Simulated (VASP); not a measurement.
KH2Cl3, 6 atoms in the cell. Symmetry: Cmmm, No. 65, orthorhombic system. The conventional cell has a = 6.783 Å, b = 9.421 Å, c = 3.590 Å, α = 90.00°, β = 90.00°, γ = 90.00°. Within 4.3 Å of K (site symmetry mmm) lie 6 H at 3.26 to 3.69 Å and 10 Cl at 3.39 to 3.41 Å and 2 K at 3.59 Å. H (site symmetry m2m) has 1 Cl at 1.45 Å within 1.9 Å. Within 1.9 Å of Cl (site symmetry mmm) lie 2 H at 1.45 Å. Cl (site symmetry 2/m) has 4 H at 2.63 Å and 8 Cl at 3.39 to 3.59 Å and 4 K at 3.41 Å within 3.6 Å. The cell was generated, and may not be a known phase.

| Item | Value |
| --- | --- |
| Program | VASP 6.6.1 |
| Task | single point |
| Functional | PBE |
| Potentials or basis | VASP PAW PBE potentials, release 64 (K_sv, H, Cl) |
| Cutoff | 500 eV |
| k mesh | 2 × 2 × 4 |
| Occupations | gaussian, width 0.15 eV |
| Spin | no spin polarisation |
| Dipole correction | no |
| Further INCAR settings | ALGO = Normal; EDIFF = 1e-06; NBANDS = 25 |

Potentials or basis: VASP PAW PBE potentials, release 64 (K_sv, H, Cl).

Run with:

```sh
$ cat potpaw_PBE.64/K_sv/POTCAR potpaw_PBE.64/H/POTCAR potpaw_PBE.64/Cl/POTCAR > POTCAR
$ mpirun -np 1 vasp_std > vasp.out
```

Hardware: 1 thread of Intel Xeon 8481C, on a shared host.

Task: Estimate the wall time of this run.

Result: Run time: 25 s on 1 thread of Intel Xeon 8481C, with other jobs on the host, peak memory 0.21 GiB. Counts: scf iterations 16, k points 9.
